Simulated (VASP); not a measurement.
Here is a VASP 6.6.1 calculation.

INCAR

```
SYSTEM = Sn3O2
  ALGO = Normal
  EDIFF = 1E-6
  ENCUT = 600
  GGA = PE
  GGA_COMPAT = .False.
  ISIF = 2
  ISMEAR = 0
  LASPH = .True.
  LCHARG = .False.
  LREAL = .False.
  LWAVE = .False.
  NBANDS = 65
  NELM = 120
  PREC = Accurate
  SIGMA = 0.2
```

File KPOINTS:

```
k-points
0
Gamma
  5 5 1
  0 0 0
```

File POSCAR:

```
Sn3O2
1.0
    3.2985527537      0.0000000000      0.0000000000
   -1.6492763768      2.8566304804      0.0000000000
    0.0000000000      0.0000000000     20.5331340243
Sn O
6 4
Direct
    0.3333333333      0.6666666667      0.9224095904
    0.6666666667      0.3333333333      0.4224095904
    0.3333333333      0.6666666667      0.5775904096
    0.6666666667      0.3333333333      0.0775904096
    0.3333333333      0.6666666667      0.7500000000
    0.6666666667      0.3333333333      0.2500000000
    0.3333333333      0.6666666667      0.1390452883
    0.6666666667      0.3333333333      0.6390452883
    0.3333333333      0.6666666667      0.3609547117
    0.6666666667      0.3333333333      0.8609547117
```

Potentials or basis: VASP PAW PBE potentials, release 64 (Sn_d, O).

Command:

```console
$ cat potpaw_PBE.64/Sn_d/POTCAR potpaw_PBE.64/O/POTCAR > POTCAR
$ mpirun -np 1 vasp_std > vasp.out
```

**Question.** Predict the pressure.

**Answer.** 0.3 GPa.

**Question.** Estimate the band gap on the k mesh.

**Answer.** Zero (bands 54 and 55 overlap by 1.54 eV).

**Question.** What does it give for the largest force?

**Answer.** 0.119 eV/Å.

Stress tensor (GPa, compression positive):
```
0.15 0.00 0.00
0.00 0.15 0.00
0.00 0.00 0.54
```

Caveat: the k points lie up to 0.44 Å⁻¹ apart, too coarse for converged energies and pressures of a metal; spin-orbit coupling is left out, which moves the levels of the heavy elements.

Time and hardware: the PBE single point behind this (10 atoms in its input) took 3.2 min (wall time) on one MPI rank of Intel Xeon 8481C. The host was shared with other jobs, which can slow a run.
